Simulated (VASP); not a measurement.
# GaAs (Cmcm) in VASP: a series of runs

Runs on GaAs. Level: PBE. Tasks: single point.

All numbers are computed with VASP 6.6.1; they aren't measurements. Logs are shortened: lines on timing, memory, paths and dates and some standing lists are left out, and cuts for length are marked.

## Step 1: The cell of the first run

The structure is orthorhombic, space group Cmcm (No. 63). Conventional cell: a = 3.666 Å, b = 12.514 Å, c = 3.649 Å, α = 90.00°, β = 90.00°, γ = 90.00°. Ga (site symmetry m2m) has 5 As at 2.66 to 2.68 Å and 4 Ga at 3.24 Å within 3.5 Å. As (site symmetry m2m) has 5 Ga at 2.66 to 2.68 Å and 2 As at 3.43 Å within 3.5 Å.

## Step 2: Single point, PBE

INCAR reads:

```
ALGO     = Normal         # electronic algorithm
EDIFF    = 1E-7           # SCF threshold, eV
ENCUT    = 520            # plane-wave cutoff, eV
GGA      = PE             # functional
ISIF     = 2              # what is computed and relaxed
ISMEAR   = 0              # smearing method
LASPH    = T              # aspherical terms in the spheres
LCHARG   = F              # write CHGCAR
LREAL    = F              # projectors in reciprocal space
LWAVE    = F              # write WAVECAR
NBANDS   = 26             # bands
NELM     = 100            # most SCF steps
PREC     = Accurate       # precision mode
SIGMA    = 0.1            # smearing width, eV
```

KPOINTS reads:

```
k-points
0
Gamma
  12 12 12
```

POSCAR reads:

```
GaAs
1.0
    1.8329720263     -6.2568177611      0.0000000000
    1.8329720263      6.2568177611      0.0000000000
    0.0000000000      0.0000000000      3.6493087675
Ga As
2 2
Direct
    0.6718034477      0.3281965523      0.7500000000
    0.3281965523      0.6718034477      0.2500000000
    0.8841097468      0.1158902532      0.7500000000
    0.1158902532      0.8841097468      0.2500000000
```

Potentials or basis: VASP PAW PBE potentials, release 64 (Ga_d, As).

On the command line:

```
> cat potpaw_PBE.64/Ga_d/POTCAR potpaw_PBE.64/As/POTCAR > POTCAR
> mpirun -np 1 vasp_std > vasp.out
```

OUTCAR:

```text
EDIFF = 1E-7
   ENCUT = 520
   GGA = PE
   ISIF = 2
   ISMEAR = 0
   LASPH = T
   LREAL = F
   NELM = 100
   PREC = Accurate

 ion  position               nearest neighbor table
   1  0.672  0.328  0.750-   3 2.66   4 2.68   4 2.68   4 2.68   4 2.68
   2  0.328  0.672  0.250-   4 2.66   3 2.68   3 2.68   3 2.68   3 2.68
   3  0.884  0.116  0.750-   1 2.66   2 2.68   2 2.68   2 2.68   2 2.68
   4  0.116  0.884  0.250-   2 2.66   1 2.68   1 2.68   1 2.68   1 2.68

  LATTYP: Found a base centered orthorhombic cell.
 ALAT       =     3.6659440526
 B/A-ratio  =     3.4134824053
 C/A-ratio  =     0.9954622098

  Lattice vectors:

 A1 = (   1.8329720263,  -6.2568177611,   0.0000000000)
 A2 = (   1.8329720263,   6.2568177611,   0.0000000000)
 A3 = (   0.0000000000,   0.0000000000,   3.6493087675)

Analysis of symmetry for initial positions (statically):
=====================================================================
 Subroutine PRICEL returns:
 Original cell was already a primitive cell.

 Routine SETGRP: Setting up the symmetry group for a
 base centered orthorhombic supercell.

 Subroutine GETGRP returns: Found  8 space group operations
 (whereof  4 operations were pure point group operations)
 out of a pool of  8 trial point group operations.

The static configuration has the point symmetry C_2h.
 The point group associated with its full space group is D_2h.

Analysis of symmetry for dynamics (positions and initial velocities):
=====================================================================
 Subroutine PRICEL returns:
 Original cell was already a primitive cell.

 Routine SETGRP: Setting up the symmetry group for a
 base centered orthorhombic supercell.

 Subroutine GETGRP returns: Found  8 space group operations
 (whereof  4 operations were pure point group operations)
 out of a pool of  8 trial point group operations.

The dynamic configuration has the point symmetry C_2h.
 The point group associated with its full space group is D_2h.

 Subroutine INISYM returns: Found  8 space group operations
 (whereof  4 operations are pure point group operations),
 and found     1 'primitive' translations

----------------------------------------------------------------------------------------

                                     Primitive cell

  volume of cell :      83.7047

  direct lattice vectors                    reciprocal lattice vectors
     1.832972026 -6.256817761  0.000000000     0.272781031 -0.079912828  0.000000000
     1.832972026  6.256817761  0.000000000     0.272781031  0.079912828  0.000000000
     0.000000000  0.000000000  3.649308767     0.000000000  0.000000000  0.274024497

  length of vectors
     6.519781817  6.519781817  3.649308767     0.284245583  0.284245583  0.274024497

  position of ions in fractional coordinates (direct lattice)
     0.671803448  0.328196552  0.750000000
     0.328196552  0.671803448  0.250000000
     0.884109747  0.115890253  0.750000000
     0.115890253  0.884109747  0.250000000

  ion indices of the primitive-cell ions
   primitive index   ion index
                 1           1
                 2           2
                 3           3
                 4           4

----------------------------------------------------------------------------------------

 KPOINTS: k-points

Automatic generation of k-mesh.
 Grid dimensions read from file:
 generate k-points for:   12   12   12

 Generating k-lattice:

  Cartesian coordinates                     Fractional coordinates (reciprocal lattice)
     0.022731753 -0.006659402  0.000000000     0.083333333 -0.000000000  0.000000000
     0.022731753  0.006659402  0.000000000    -0.000000000  0.083333333  0.000000000
     0.000000000  0.000000000  0.022835375     0.000000000  0.000000000  0.083333333

  Length of vectors
     0.023687132  0.023687132  0.022835375

  Shift w.r.t. Gamma in fractional coordinates (k-lattice)
     0.000000000  0.000000000  0.000000000

 Subroutine IBZKPT returns following result:
 ===========================================

 Found    301 irreducible k-points:

 Following reciprocal coordinates:
            Coordinates               Weight
  0.000000  0.000000  0.000000      1.000000
  0.083333  0.000000  0.000000      4.000000
  0.166667 -0.000000  0.000000      4.000000
  0.250000 -0.000000  0.000000      4.000000
  0.333333  0.000000  0.000000      4.000000
  0.416667  0.000000  0.000000      4.000000
[... 16 lines left out ...]
  0.500000  0.166667  0.000000      4.000000
 -0.416667  0.166667  0.000000      4.000000
 [... further k-points ...]
   k-points           NKPTS =    301   k-points in BZ     NKDIM =    301   number of bands    NBANDS=     26
   number of dos      NEDOS =    301   number of ions     NIONS =      4
   total plane-waves  NPLWV =  64512
   dimension x,y,z NGX =    48 NGY =   48 NGZ =   28
   dimension x,y,z NGXF=    96 NGYF=   96 NGZF=   56
   ions per type =               2   2
   NGX,Y,Z   is equivalent  to a cutoff of  12.24, 12.24, 12.76 a.u.
   NGXF,Y,Z  is equivalent  to a cutoff of  24.48, 24.48, 25.51 a.u.
 SYSTEM =  unknown system
   PREC   = accura    normal or accurate (medium, high low for compatibility)
   ISTART =      0    job   : 0-new  1-cont  2-samecut
   ICHARG =      2    charge: 1-file 2-atom 10-const
   ISPIN  =      1    spin polarized calculation?
   LNONCOLLINEAR =      F non collinear calculations
   LSORBIT =      F    spin-orbit coupling
   LASPH  =      T    aspherical Exc in radial PAW
   ENCUT  =  520.0 eV  38.22 Ry    6.18 a.u.  12.12 12.12  6.79*2*pi/ulx,y,z
   NELM   =    100;   NELMIN=  2; NELMDL= -5     # of ELM steps
   EDIFF  = 0.1E-06   stopping-criterion for ELM
   LREAL  =      F    real-space projection
   EDIFFG = 0.1E-05   stopping-criterion for IOM
   NSW    =      0    number of steps for IOM
   IBRION =     -1    ionic relax: 0-MD 1-quasi-New 2-CG
   NFREE  =      0    steps in history (QN), initial steepest desc. (CG)
   ISIF   =      2    stress and relaxation
   ISYM   =      2    0-nonsym 1-usesym 2-fastsym
   POTIM  = 0.5000    time-step for ionic-motion
   TEBEG  =    0.0;   TEEND  =   0.0 temperature during run
   PSTRESS=    0.0 pullay stress
   NELECT =      36.0000    total number of electrons
   NUPDOWN=      -1.0000    fix difference up-down
   EMIN   =  10.00;   EMAX   =-10.00  energy-range for DOS
   EFERMI =   0.00;   METHOD = LEGACY
   ISMEAR =     0;   SIGMA  =   0.10  broadening in eV -4-tet -1-fermi 0-gaus
   EFERMI_NEDOS =   21; number of points for ismear=-14 and -15
   IALGO  =     38    algorithm
   IMIX   =      4    mixing-type and parameters
     AMIX     =   0.40;   BMIX     =  1.00
     AMIX_MAG =   1.60;   BMIX_MAG =  1.00
  volume/ion in A,a.u.               =      20.93       141.22
  Fermi-wavevector in a.u.,A,eV,Ry     =   1.235736  2.335202 20.776686  1.527043
  Thomas-Fermi vector in A             =   2.370373
   LORBIT       =      0    0 simple, 1 ext, 2 COOP (PROOUT), +10 PAW based schemes
   GGA     = PE    functional components
   LHFCALC =     F    Hartree Fock is set to
   AEXX    =    0.0000 exact exchange contribution
   IVDW    =     0    specifies the selected vdW correction
   LEPSILON=     F    determine dielectric tensor
   LRPA    =     F    only Hartree local field effects (RPA)
 non-spin polarized calculation
 Gauss-broadening in eV      SIGMA  =   0.10
  energy-cutoff  :      520.00
  volume of cell :       83.70
 maximum number of plane-waves:      2284
   NGX = 25   NGY = 25   NGZ = 13

 number of electron      35.9999976 magnetization

 Free energy of the ion-electron system (eV)
  ---------------------------------------------------
  ext. energy  EPLUGINS =         0.00000000
  ---------------------------------------------------
  free energy    TOTEN  =       -15.04137325 eV

  energy without entropy =      -15.03171406  energy(sigma->0) =      -15.03654366

 E-fermi :   4.6128     XC(G=0): -10.2110

 val. band max:        4.6098754671   @ k =   0.2500  -0.0000   0.5000
 cond. band min:       4.6194582286   @ k =   0.4167   0.0000   0.4167
 fundamental gap:      0.0095827616
 Fermi energy:         4.6127652402

 k-point     1 :       0.0000    0.0000    0.0000
  band No.  band energies     occupation
      1     -10.2960      2.00000
      2     -10.1829      2.00000
      3     -10.1630      2.00000
      4     -10.1479      2.00000
      5     -10.1460      2.00000
      6     -10.1256      2.00000
[... 18 lines left out ...]
     25      11.1753      0.00000
     26      11.8176      0.00000

 k-point     2 :       0.0833    0.0000    0.0000
  band No.  band energies     occupation
      1     -10.2902      2.00000
      2     -10.1802      2.00000
      3     -10.1664      2.00000
      4     -10.1494      2.00000
      5     -10.1459      2.00000
      6     -10.1267      2.00000
[... 18 lines left out ...]
     25      11.1716      0.00000
     26      11.9427      0.00000

 k-point     3 :       0.1667   -0.0000    0.0000
  band No.  band energies     occupation
      1     -10.2745      2.00000
      2     -10.1749      2.00000
      3     -10.1727      2.00000
      4     -10.1545      2.00000
      5     -10.1450      2.00000
      6     -10.1315      2.00000
[... 18 lines left out ...]
     25      11.5782      0.00000
     26      11.9942      0.00000

 k-point     4 :       0.2500   -0.0000    0.0000
  band No.  band energies     occupation
      1     -10.2528      2.00000
      2     -10.1848      2.00000
      3     -10.1641      2.00000
      4     -10.1620      2.00000
      5     -10.1419      2.00000
      6     -10.1407      2.00000
[... 18 lines left out ...]
     25      11.1665      0.00000
     26      11.5921      0.00000

 k-point     5 :       0.3333    0.0000    0.0000
  band No.  band energies     occupation
      1     -10.2297      2.00000
      2     -10.1927      2.00000
      3     -10.1760      2.00000
      4     -10.1553      2.00000
      5     -10.1516      2.00000
      6     -10.1322      2.00000
[... 18 lines left out ...]
     25      10.1931      0.00000
     26      11.4014      0.00000

 k-point     6 :       0.4167    0.0000    0.0000
  band No.  band energies     occupation
      1     -10.2084      2.00000
      2     -10.1962      2.00000
      3     -10.1870      2.00000
      4     -10.1715      2.00000
      5     -10.1428      2.00000
      6     -10.1246      2.00000
[... 427 lines left out ...]
 k-point    21 :       0.3333    0.1667    0.0000
  band No.  band energies     occupation
      1     -10.1945      2.00000
      2     -10.1940      2.00000
      3     -10.1912      2.00000
      4     -10.1873      2.00000
      5     -10.1350      2.00000
      6     -10.1322      2.00000
[... 18 lines left out ...]
     25       9.9804      0.00000
     26      10.3503      0.00000

 k-point    22 :       0.4167    0.1667    0.0000
  band No.  band energies     occupation
      1     -10.2101      2.00000
      2     -10.1965      2.00000
      3     -10.1867      2.00000
      4     -10.1700      2.00000
      5     -10.1442      2.00000
      6     -10.1231      2.00000
[... 18 lines left out ...]
     25       9.7555      0.00000
     26      11.0442      0.00000

 k-point    23 :       0.5000    0.1667    0.0000
  band No.  band energies     occupation
      1     -10.2313      2.00000
      2     -10.1930      2.00000
      3     -10.1758      2.00000
      4     -10.1545      2.00000
      5     -10.1524      2.00000
      6     -10.1335      2.00000
[... 18 lines left out ...]
     25      10.2006      0.00000
     26      11.5936      0.00000

 k-point    24 :      -0.4167    0.1667    0.0000
  band No.  band energies     occupation
      1     -10.2541      2.00000
      2     -10.1851      2.00000
      3     -10.1638      2.00000
      4     -10.1624      2.00000
      5     -10.1431      2.00000
      6     -10.1406      2.00000
[... 18 lines left out ...]
     25      11.0959      0.00000
     26      11.4733      0.00000

 [... further k-points ...]
[... 5 lines left out ...]
  --------------------------------------------------------------------------------------
  -------------------------------------------------------------------------------------
  Total        0.0914463      0.0703246      0.0865048      0.0000000      0.0000000      0.0000000
  in kB        1.7503571      1.3460701      1.6557726      0.0000000      0.0000000      0.0000000
  external PRESSURE =       1.5840666 kB  Pullay stress =       0.0000000 kB

 VOLUME and BASIS-vectors are now :
 -----------------------------------------------------------------------------
  energy-cutoff  :      520.00
  volume of cell :       83.70
      direct lattice vectors                 reciprocal lattice vectors
     1.832972026 -6.256817761  0.000000000     0.272781031 -0.079912828  0.000000000
     1.832972026  6.256817761  0.000000000     0.272781031  0.079912828  0.000000000
     0.000000000  0.000000000  3.649308767     0.000000000  0.000000000  0.274024497

 POSITION                                       TOTAL-FORCE (eV/Angst)
 -----------------------------------------------------------------------------------
      1.83297     -2.14989      2.73698         0.000000      0.005021      0.000000
      1.83297      2.14989      0.91233         0.000000     -0.005021      0.000000
      1.83297     -4.80661      2.73698         0.000000     -0.023437     -0.000000
      1.83297      4.80661      0.91233         0.000000      0.023437     -0.000000
 -----------------------------------------------------------------------------------
    total drift:                                0.000000     -0.000000      0.000000

  FREE ENERGIE OF THE ION-ELECTRON SYSTEM (eV)
  ---------------------------------------------------
  free  energy   TOTEN  =       -15.0413732531 eV

  energy  without entropy=      -15.0317140569  energy(sigma->0) =      -15.03654366
```

Run time: 8.4 min. Hardware: 1 thread of Intel Xeon Platinum 8488C (Sapphire Rapids), shared host; peak memory 0.68 GiB.

What came out:

```
Free energy            : -15.0414 eV
Pressure               : 0.2 GPa
Largest force          : 0.023 eV/Å
Band gap on the k mesh : zero (bands 18 and 19 overlap by 2.50 eV)
```

Forces in eV/Å, atoms in the order of the input:
```
Ga   0.000  0.005  0.000
Ga   0.000 -0.005  0.000
As   0.000 -0.023  0.000
As   0.000  0.023  0.000
```

Levels at points of the mesh, in eV from the Fermi level:
```csv
k point,band 15,band 16,band 17,band 18,band 19,band 20,band 21,band 22
"(0.00, 0.00, 0.00)",-1.73,-1.45,-0.61,0.06,0.07,0.91,4.22,4.43
"(0.50, 0.00, 0.00)",-2.76,-1.73,0.39,0.98,2.82,2.97,3.48,3.65
"(0.50, 0.50, 0.00)",-1.88,-1.78,-1.35,-0.59,-0.05,0.73,4.28,5.30
"(0.00, 0.00, 0.50)",-3.10,-3.10,0.69,0.69,3.37,3.37,3.78,3.78
"(0.50, 0.00, 0.50)",-4.36,-4.36,-3.50,-3.50,-0.45,-0.45,3.03,3.03
"(0.50, 0.50, 0.50)",-1.22,-1.22,0.60,0.60,1.61,1.61,3.20,3.20
```

## Step 3: Single point, PBE

This run uses another cell than the first one, of 20.99 Å³/atom.

INCAR reads:

```
PREC = Accurate
ENCUT = 520
EDIFF = 1E-6
ISMEAR = 0
SIGMA = 0.1
LREAL = F
LASPH = T
NELM = 80
ALGO = Normal
ISIF = 2
LWAVE = F
LCHARG = F
GGA = PE
NBANDS = 26
```

KPOINTS reads:

```
regular mesh
0
Gamma
  14 14 12
```

POSCAR reads:

```
GaAs
1.0
    1.8211107776     -6.2722159354      0.0000000000
    1.8211107776      6.2722159354      0.0000000000
    0.0000000000      0.0000000000      3.6745782537
Ga As
2 2
Direct
    0.6723024944      0.3276975056      0.7500000000
    0.3276975056      0.6723024944      0.2500000000
    0.8836717351      0.1163282649      0.7500000000
    0.1163282649      0.8836717351      0.2500000000
```

Potentials or basis: VASP PAW PBE potentials, release 64 (Ga_d, As).

On the command line:

```
> cat potpaw_PBE.64/Ga_d/POTCAR potpaw_PBE.64/As/POTCAR > POTCAR
> mpirun -np 1 vasp_std > vasp.out
```

Wall time 13 min (1 thread of Intel Xeon Platinum 8488C (Sapphire Rapids), shared host); peak memory 0.83 GiB.

It converged, with:

```
Free energy            : -15.0441 eV
Pressure               : 0.2 GPa
Largest force          : 0.027 eV/Å
Band gap on the k mesh : zero (bands 18 and 19 overlap by 2.41 eV)
```

Forces in eV/Å, atoms in the order of the input:
```
Ga   0.000  0.007  0.000
Ga   0.000 -0.007  0.000
As   0.000 -0.027  0.000
As   0.000  0.027  0.000
```

Levels at points of the mesh, in eV from the Fermi level:
```
           k point  band 16  band 17  band 18  band 19  band 20  band 21
(0.00, 0.00, 0.00)    -1.34    -0.48    -0.04     0.10     0.87     4.26
(0.50, 0.00, 0.00)    -1.72     0.34     0.91     2.79     2.96     3.38
(0.50, 0.50, 0.00)    -1.66    -1.47    -0.67     0.06     0.72     4.29
(0.00, 0.00, 0.50)    -3.09     0.76     0.76     3.48     3.48     3.88
(0.50, 0.00, 0.50)    -4.35    -3.48    -3.48    -0.44    -0.44     3.05
(0.50, 0.50, 0.50)    -1.26     0.68     0.68     1.62     1.62     3.31
```
